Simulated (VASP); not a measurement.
# CdTe in VASP: a series of runs

CdTe is run at these levels: PBE; tasks: single point.

All numbers are computed with VASP 6.6.1; they aren't measurements. Logs are shortened: lines on timing, memory, paths and dates and some standing lists are left out, and cuts for length are marked.

## Step 1: The cell of the first run

The typed cell holds 4 atoms: a = 4.687 Å, b = 6.587 Å, c = 4.699 Å, α = 90.00°, β = 90.00°, γ = 90.01°.

The cell was generated, and may not be a known phase.

## Step 2: Single point, PBE

File INCAR:

```
ALGO = Normal
EDIFF = 1E-6
ENCUT = 500
GGA = PE
GGA_COMPAT = F
ISIF = 2
ISMEAR = 0
LASPH = T
LCHARG = T
LELF = T
LREAL = F
LVHAR = T
LWAVE = F
NBANDS = 26
NELM = 120
PREC = Accurate
SIGMA = 0.02
```

File KPOINTS:

```
k-points
0
Gamma
  6 6 4
```

File POSCAR:

```
CdTe
1.0
    4.6594062904     -0.0543133954      0.5023540693
   -0.0914908746      6.4045347785      1.5350379719
   -0.5024404781     -1.0957246997      4.5419853595
Cd Te
2 2
Direct
    0.8749009487      0.2993900216      0.5871990039
    0.3750431760      0.7993941286      1.0873460552
    0.8750833703      0.0497050212      0.0872118435
    0.3749725050      0.5497009885      0.5873381773
```

Potentials or basis: VASP PAW PBE potentials, release 64 (Cd, Te).

Launch:

```bash
cat potpaw_PBE.64/Cd/POTCAR potpaw_PBE.64/Te/POTCAR > POTCAR
mpirun -np 1 vasp_std > vasp.out
```

OUTCAR:

```text
EDIFF = 1E-6
   ENCUT = 500
   GGA = PE
   ISIF = 2
   ISMEAR = 0
   LASPH = T
   LREAL = F
   NELM = 120
   PREC = Accurate

 ion  position               nearest neighbor table
   1  0.875  0.299  0.587-   4 2.87   4 2.87   3 2.87   3 2.87
   2  0.375  0.799  0.087-   3 2.87   3 2.87   4 2.87   4 2.87
   3  0.875  0.050  0.087-   2 2.87   2 2.87   1 2.87   1 2.87
   4  0.375  0.550  0.587-   1 2.87   1 2.87   2 2.87   2 2.87

  LATTYP: Found a simple monoclinic cell.
 ALAT       =     4.6867234327
 B/A-ratio  =     1.0026668630
 C/A-ratio  =     1.7249136445
 COS(beta)  =    -0.5798186802

  Lattice vectors:

 A1 = (   4.6594062904,  -0.0543133954,   0.5023540693)
 A2 = (   0.5024404781,   1.0957246997,  -4.5419853595)
 A3 = (  -4.7508971650,   6.4588481739,   1.0326839026)

Analysis of symmetry for initial positions (statically):
=====================================================================
 Subroutine PRICEL returns:
 Original cell was already a primitive cell.

 Routine SETGRP: Setting up the symmetry group for a
 simple monoclinic supercell.

 Subroutine GETGRP returns: Found  1 space group operations
 (whereof  1 operations were pure point group operations)
 out of a pool of  4 trial point group operations.

The static configuration has the point symmetry C_1 .

Analysis of symmetry for dynamics (positions and initial velocities):
=====================================================================
 Subroutine PRICEL returns:
 Original cell was already a primitive cell.

 Routine SETGRP: Setting up the symmetry group for a
 simple monoclinic supercell.

 Subroutine GETGRP returns: Found  1 space group operations
 (whereof  1 operations were pure point group operations)
 out of a pool of  4 trial point group operations.

The dynamic configuration has the point symmetry C_1 .

 Subroutine INISYM returns: Found  1 space group operations
 (whereof  1 operations are pure point group operations),
 and found     1 'primitive' translations

----------------------------------------------------------------------------------------

                                     Primitive cell

  volume of cell :     145.0621

  direct lattice vectors                    reciprocal lattice vectors
     4.659406290 -0.054313395  0.502354069     0.212124876 -0.002452157  0.022873970
    -0.091490875  6.404534779  1.535037972    -0.002093938  0.147628889  0.035382884
    -0.502440478 -1.095724700  4.541985359    -0.022753821 -0.049622375  0.205679901

  length of vectors
     4.686723433  6.586560399  4.699222282     0.213368683  0.151824313  0.212801170

  position of ions in fractional coordinates (direct lattice)
     0.874900949  0.299390022  0.587199004
     0.375043176  0.799394129  0.087346055
     0.875083370  0.049705021  0.087211844
     0.374972505  0.549700988  0.587338177

  ion indices of the primitive-cell ions
   primitive index   ion index
                 1           1
                 2           2
                 3           3
                 4           4

----------------------------------------------------------------------------------------

 KPOINTS: k-points

Automatic generation of k-mesh.
 Grid dimensions read from file:
 generate k-points for:    6    6    4

 Generating k-lattice:

  Cartesian coordinates                     Fractional coordinates (reciprocal lattice)
     0.035354146 -0.000408693  0.003812328     0.166666667  0.000000000  0.000000000
    -0.000348990  0.024604815  0.005897147     0.000000000  0.166666667 -0.000000000
    -0.005688455 -0.012405594  0.051419975    -0.000000000  0.000000000  0.250000000

  Length of vectors
     0.035561447  0.025304052  0.053200293

  Shift w.r.t. Gamma in fractional coordinates (k-lattice)
     0.000000000  0.000000000  0.000000000

 Subroutine IBZKPT returns following result:
 ===========================================

 Found     76 irreducible k-points:

 Following reciprocal coordinates:
            Coordinates               Weight
  0.000000  0.000000  0.000000      1.000000
  0.166667 -0.000000 -0.000000      2.000000
  0.333333 -0.000000  0.000000      2.000000
  0.500000  0.000000 -0.000000      1.000000
  0.000000  0.166667 -0.000000      2.000000
  0.166667  0.166667  0.000000      2.000000
[... 16 lines left out ...]
 -0.166667 -0.000000  0.250000      2.000000
  0.333333 -0.000000  0.250000      2.000000
 [... further k-points ...]
   k-points           NKPTS =     76   k-points in BZ     NKDIM =     76   number of bands    NBANDS=     26
   number of dos      NEDOS =    301   number of ions     NIONS =      4
   total plane-waves  NPLWV =  62208
   dimension x,y,z NGX =    36 NGY =   48 NGZ =   36
   dimension x,y,z NGXF=    72 NGYF=   96 NGZF=   72
   ions per type =               2   2
   NGX,Y,Z   is equivalent  to a cutoff of  12.77, 12.12, 12.74 a.u.
   NGXF,Y,Z  is equivalent  to a cutoff of  25.54, 24.23, 25.47 a.u.
 SYSTEM =  unknown system
   PREC   = accura    normal or accurate (medium, high low for compatibility)
   ISTART =      0    job   : 0-new  1-cont  2-samecut
   ICHARG =      2    charge: 1-file 2-atom 10-const
   ISPIN  =      1    spin polarized calculation?
   LNONCOLLINEAR =      F non collinear calculations
   LSORBIT =      F    spin-orbit coupling
   LASPH  =      T    aspherical Exc in radial PAW
   ENCUT  =  500.0 eV  36.75 Ry    6.06 a.u.   8.54 12.01  8.57*2*pi/ulx,y,z
   NELM   =    120;   NELMIN=  2; NELMDL= -5     # of ELM steps
   EDIFF  = 0.1E-05   stopping-criterion for ELM
   LREAL  =      F    real-space projection
   EDIFFG = 0.1E-04   stopping-criterion for IOM
   NSW    =      0    number of steps for IOM
   IBRION =     -1    ionic relax: 0-MD 1-quasi-New 2-CG
   NFREE  =      0    steps in history (QN), initial steepest desc. (CG)
   ISIF   =      2    stress and relaxation
   ISYM   =      2    0-nonsym 1-usesym 2-fastsym
   POTIM  = 0.5000    time-step for ionic-motion
   TEBEG  =    0.0;   TEEND  =   0.0 temperature during run
   PSTRESS=    0.0 pullay stress
   NELECT =      36.0000    total number of electrons
   NUPDOWN=      -1.0000    fix difference up-down
   EMIN   =  10.00;   EMAX   =-10.00  energy-range for DOS
   EFERMI =   0.00;   METHOD = LEGACY
   ISMEAR =     0;   SIGMA  =   0.02  broadening in eV -4-tet -1-fermi 0-gaus
   EFERMI_NEDOS =   21; number of points for ismear=-14 and -15
   IALGO  =     38    algorithm
   IMIX   =      4    mixing-type and parameters
     AMIX     =   0.40;   BMIX     =  1.00
     AMIX_MAG =   1.60;   BMIX_MAG =  1.00
  volume/ion in A,a.u.               =      36.27       244.73
  Fermi-wavevector in a.u.,A,eV,Ry     =   1.028784  1.944120 14.400368  1.058397
  Thomas-Fermi vector in A             =   2.162799
   LORBIT       =      0    0 simple, 1 ext, 2 COOP (PROOUT), +10 PAW based schemes
   GGA     = PE    functional components
   LHFCALC =     F    Hartree Fock is set to
   AEXX    =    0.0000 exact exchange contribution
   IVDW    =     0    specifies the selected vdW correction
   LEPSILON=     F    determine dielectric tensor
   LRPA    =     F    only Hartree local field effects (RPA)
 non-spin polarized calculation
 Gauss-broadening in eV      SIGMA  =   0.02
  energy-cutoff  :      500.00
  volume of cell :      145.06
 maximum number of plane-waves:      3706
 NGX is ok and might be reduce to    36
   NGX = 17   NGY = 25   NGZ = 17

 number of electron      36.0000001 magnetization

 Free energy of the ion-electron system (eV)
  ---------------------------------------------------
  ext. energy  EPLUGINS =         0.00000000
  ---------------------------------------------------
  free energy    TOTEN  =        -9.60596896 eV

  energy without entropy =       -9.60596896  energy(sigma->0) =       -9.60596896

 E-fermi :   1.9500     XC(G=0):  -8.3032

 val. band max:        1.8082112149   @ k =   0.0000   0.0000   0.0000
 cond. band min:       2.3723031678   @ k =   0.0000   0.0000   0.0000
 fundamental gap:      0.5640919529
 Fermi energy:         1.9500431371

 k-point     1 :       0.0000    0.0000    0.0000
  band No.  band energies     occupation
      1      -9.0341      2.00000
      2      -8.5900      2.00000
      3      -6.2995      2.00000
      4      -6.2977      2.00000
      5      -6.2965      2.00000
      6      -6.1658      2.00000
[... 18 lines left out ...]
     25       9.1678      0.00000
     26      10.3356      0.00000

 k-point     2 :       0.1667   -0.0000   -0.0000
  band No.  band energies     occupation
      1      -8.9751      2.00000
      2      -8.5925      2.00000
      3      -6.2888      2.00000
      4      -6.2815      2.00000
      5      -6.2512      2.00000
      6      -6.1907      2.00000
[... 18 lines left out ...]
     25       9.3795      0.00000
     26       9.7251      0.00000

 k-point     3 :       0.3333   -0.0000    0.0000
  band No.  band energies     occupation
      1      -8.8350      2.00000
      2      -8.6173      2.00000
      3      -6.2646      2.00000
      4      -6.2515      2.00000
      5      -6.2130      2.00000
      6      -6.1976      2.00000
[... 18 lines left out ...]
     25       8.5205      0.00000
     26       8.6468      0.00000

 k-point     4 :       0.5000    0.0000   -0.0000
  band No.  band energies     occupation
      1      -8.6968      2.00000
      2      -8.6967      2.00000
      3      -6.2317      2.00000
      4      -6.2316      2.00000
      5      -6.2290      2.00000
      6      -6.2290      2.00000
[... 18 lines left out ...]
     25       7.5849      0.00000
     26       7.5858      0.00000

 k-point     5 :       0.0000    0.1667   -0.0000
  band No.  band energies     occupation
      1      -9.0034      2.00000
      2      -8.6178      2.00000
      3      -6.2913      2.00000
      4      -6.2894      2.00000
      5      -6.2769      2.00000
      6      -6.1756      2.00000
[... 18 lines left out ...]
     25       9.6350      0.00000
     26       9.8393      0.00000

 k-point     6 :       0.1667    0.1667    0.0000
  band No.  band energies     occupation
      1      -8.9484      2.00000
      2      -8.6164      2.00000
      3      -6.2822      2.00000
      4      -6.2820      2.00000
      5      -6.2213      2.00000
      6      -6.1976      2.00000
[... 427 lines left out ...]
 k-point    21 :       0.0000   -0.0000    0.2500
  band No.  band energies     occupation
      1      -8.9112      2.00000
      2      -8.6007      2.00000
      3      -6.2803      2.00000
      4      -6.2669      2.00000
      5      -6.2017      2.00000
      6      -6.1869      2.00000
[... 18 lines left out ...]
     25       9.0114      0.00000
     26       9.1065      0.00000

 k-point    22 :       0.1667   -0.0000    0.2500
  band No.  band energies     occupation
      1      -8.8617      2.00000
      2      -8.5950      2.00000
      3      -6.2550      2.00000
      4      -6.2498      2.00000
      5      -6.1986      2.00000
      6      -6.1895      2.00000
[... 18 lines left out ...]
     25       7.6942      0.00000
     26       8.3466      0.00000

 k-point    23 :      -0.1667   -0.0000    0.2500
  band No.  band energies     occupation
      1      -8.8617      2.00000
      2      -8.5950      2.00000
      3      -6.2550      2.00000
      4      -6.2498      2.00000
      5      -6.1986      2.00000
      6      -6.1895      2.00000
[... 18 lines left out ...]
     25       7.6942      0.00000
     26       8.3466      0.00000

 k-point    24 :       0.3333   -0.0000    0.2500
  band No.  band energies     occupation
      1      -8.7481      2.00000
      2      -8.5971      2.00000
      3      -6.2201      2.00000
      4      -6.2161      2.00000
      5      -6.1987      2.00000
      6      -6.1892      2.00000
[... 18 lines left out ...]
     25       8.5251      0.00000
     26       8.6436      0.00000

 [... further k-points ...]

------------------------ aborting loop because EDIFF is reached ----------------------------------------

  FORCE on cell =-STRESS in cart. coord.  units (eV):
  Direction    XX          YY          ZZ          XY          YZ          ZX
  --------------------------------------------------------------------------------------
  -------------------------------------------------------------------------------------
  Total        0.0714944      0.0957948      0.1072955      0.0009144     -0.0032106     -0.0039226
  in kB        0.7896386      1.0580311      1.1850536      0.0100994     -0.0354599     -0.0433239
  external PRESSURE =       1.0109078 kB  Pullay stress =       0.0000000 kB

 VOLUME and BASIS-vectors are now :
 -----------------------------------------------------------------------------
  energy-cutoff  :      500.00
  volume of cell :      145.06
      direct lattice vectors                 reciprocal lattice vectors
     4.659406290 -0.054313395  0.502354069     0.212124876 -0.002452157  0.022873970
    -0.091490875  6.404534779  1.535037972    -0.002093938  0.147628889  0.035382884
    -0.502440478 -1.095724700  4.541985359    -0.022753821 -0.049622375  0.205679901

 POSITION                                       TOTAL-FORCE (eV/Angst)
 -----------------------------------------------------------------------------------
      3.75409      1.22653      3.56613         0.000655      0.002529      0.000307
      1.63046      5.00367      1.81223         0.000432      0.002383      0.000254
      4.02900      0.17525      0.91202        -0.000822     -0.002635      0.000067
      1.40175      2.85665      3.69986        -0.000264     -0.002277     -0.000628
 -----------------------------------------------------------------------------------
    total drift:                                0.000140     -0.000704     -0.001356

  FREE ENERGIE OF THE ION-ELECTRON SYSTEM (eV)
  ---------------------------------------------------
  free  energy   TOTEN  =        -9.6059689579 eV

  energy  without entropy=       -9.6059689579  energy(sigma->0) =       -9.60596896
```

Wall time 4.5 min (1 thread of Oxide Virtual Turin-like, shared host); peak memory 0.36 GiB.

Results:

| Quantity | Value |
| --- | --- |
| Free energy | -9.6060 eV |
| Pressure | 0.1 GPa |
| Band gap on the k mesh | 0.56 eV |

Forces on the atoms (eV/Å):
```
Cd   0.001  0.003  0.000
Cd   0.000  0.002  0.000
Te  -0.001 -0.003  0.000
Te   0.000 -0.002 -0.001
```

Caveat: semilocal functionals underestimate gaps, and a narrow one can read as zero; spin-orbit coupling is left out, which moves the levels of the heavy elements.

(Continued in part 2 of 2.)
